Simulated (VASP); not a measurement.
Set up this calculation in VASP 6.6.1, as the native input.

```yaml
Task: single point
Functional: PBE
Potentials_or_basis: VASP PAW PBE potentials, release 64 (Li_sv, Ge_d, N)
Cutoff: 750 eV
k_mesh: 3 × 3 × 3
Occupations: gaussian, width 0.15 eV
Spin: no spin polarisation
Dipole_correction: no
Further_INCAR_settings: ALGO = Normal; EDIFF = 1e-06; NBANDS = 27
```

The structure of Li4GeN2 lies in POSCAR:

```
Li4GeN2
1.0
    0.0000000000      3.6150069004      3.6150069004
    3.6150069004      0.0000000000      3.6150069004
    3.6150069004      3.6150069004      0.0000000000
Li Ge N
4 1 2
Direct
    0.6164910974      0.6164910974      0.6164910974
    0.6164910974      0.6164910974      0.1505267077
    0.6164910974      0.1505267077      0.6164910974
    0.1505267077      0.6164910974      0.6164910974
    0.0000000000      0.0000000000      0.0000000000
    0.7500000000      0.7500000000      0.7500000000
    0.2500000000      0.2500000000      0.2500000000
```

The cell was generated, and may not be a known phase.

One way to write it, as run:

INCAR

```
PREC = Accurate
ENCUT = 750
EDIFF = 1E-6
ISMEAR = 0
SIGMA = 0.15
LREAL = F
LASPH = T
NELM = 120
ALGO = Normal
ISIF = 2
LWAVE = F
LCHARG = F
GGA = PE
NBANDS = 27
GGA_COMPAT = F
```

KPOINTS

```
regular mesh
0
Gamma
  3 3 3
```

Potentials or basis: VASP PAW PBE potentials, release 64 (Li_sv, Ge_d, N).

Command:

```bash
$ cat potpaw_PBE.64/Li_sv/POTCAR potpaw_PBE.64/Ge_d/POTCAR potpaw_PBE.64/N/POTCAR > POTCAR
$ mpirun -np 1 vasp_std > vasp.out
```

It gave:

```json
{
 "Pressure": "0.4 GPa",
 "Largest force": "0.123 eV/Å",
 "Band gap on the k mesh": "0.28 eV"
}
```

Caveat: the k points lie up to 0.50 Å⁻¹ apart; an odd mesh through Γ misses points on the zone boundary, where band edges can lie.

Run time: 29 s on 1 thread of Intel(R) Xeon(R) Processor (Emerald Rapids), on a shared host, peak memory 0.32 GiB.
